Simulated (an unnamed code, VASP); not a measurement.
**Two plane-wave programs on GdO**

Contents of INCAR:

```
ALGO = Normal
EDIFF = 1E-8
ENCUT = 520
GGA = PE
ISIF = 2
ISMEAR = -1
ISPIN = 2
LASPH = True
LCHARG = False
LEFG = True
LMAXMIX = 6
LORBIT = 11
LREAL = False
LWAVE = False
MAGMOM = 7 0
NBANDS = 23
NELM = 150
PREC = Accurate
SIGMA = 0.08
```

File KPOINTS:

```
k-points
0
Gamma
  13 13 13
```

Contents of POSCAR:

```
GdO
1.0
    0.0000000000      2.6961340000      2.6961340000
    2.6961340000      0.0000000000      2.6961340000
    2.6961340000      2.6961340000      0.0000000000
Gd O
1 1
Direct
    0.0000000000      0.0000000000      0.0000000000
    0.7500000000      0.7500000000      0.7500000000
```

Input for the unnamed code:

```yaml
crystal:
  lattice:
    - [0.0, 2.696134, 2.696134]
    - [2.696134, 0.0, 2.696134]
    - [2.696134, 2.696134, 0.0]
  atoms:
    - { symbol: Gd, position: [0.0, 0.0, 0.0], spin: 7.0 }
    - { symbol: O, position: [0.75, 0.75, 0.75] }
magnetization:
  spin_polarized: true
kpoints:
  mp_grid: { grid: [13, 13, 13] }
  band_path:
    path:
      - [0.0, 0.0, 0.0]
      - [-0.5, -0.5, 0.0]
      - [-0.375, -0.375, 0.25]
      - [-0.375, 0.0, 0.375]
      - [0.0, 0.0, 0.0]
      - [0.0, 0.0, 0.5]
      - [-0.5, -0.25, 0.25]
      - [-0.5, -0.5, 0.0]
    npoints: 5
scf:
  occupations: { method: fermi_dirac, width: 0.08 }
hamiltonian:
  xc: pbe
  pseudopotentials: { kind: paw }
output:
  forces: true
  stress: true
  eigenvalues: true
  efg: { contact_densities: true }
```

Alike in both runs: task electric field gradients; functional PBE; k mesh 13 × 13 × 13; occupations fermi-dirac, width 0.08 eV; collinear spin.

```csv
,VASP,unnamed code
version,VASP 6.6.1,unnamed code
potentials or method,"VASP PAW PBE potentials, release 64 (Gd, O)","PAW with the unnamed code's default frozen-core files, scalar-relativistic"
plane-wave cutoff (eV),520,420
valence electrons in the cell,24,24
```

|  | VASP | unnamed code | unnamed code less VASP |
| --- | --- | --- | --- |
| pressure (GPa) | -0.1 | -0.1 | -0.08 |
| net moment per atom (μB) | 3.77 | 3.76 | -0.012 |
| size of the moment on the site where the two differ most (μB) | 6.86 | 6.81 | -0.048 |

Site moments also hang on the region over which each program counts them.

Spin-orbit coupling is off throughout.
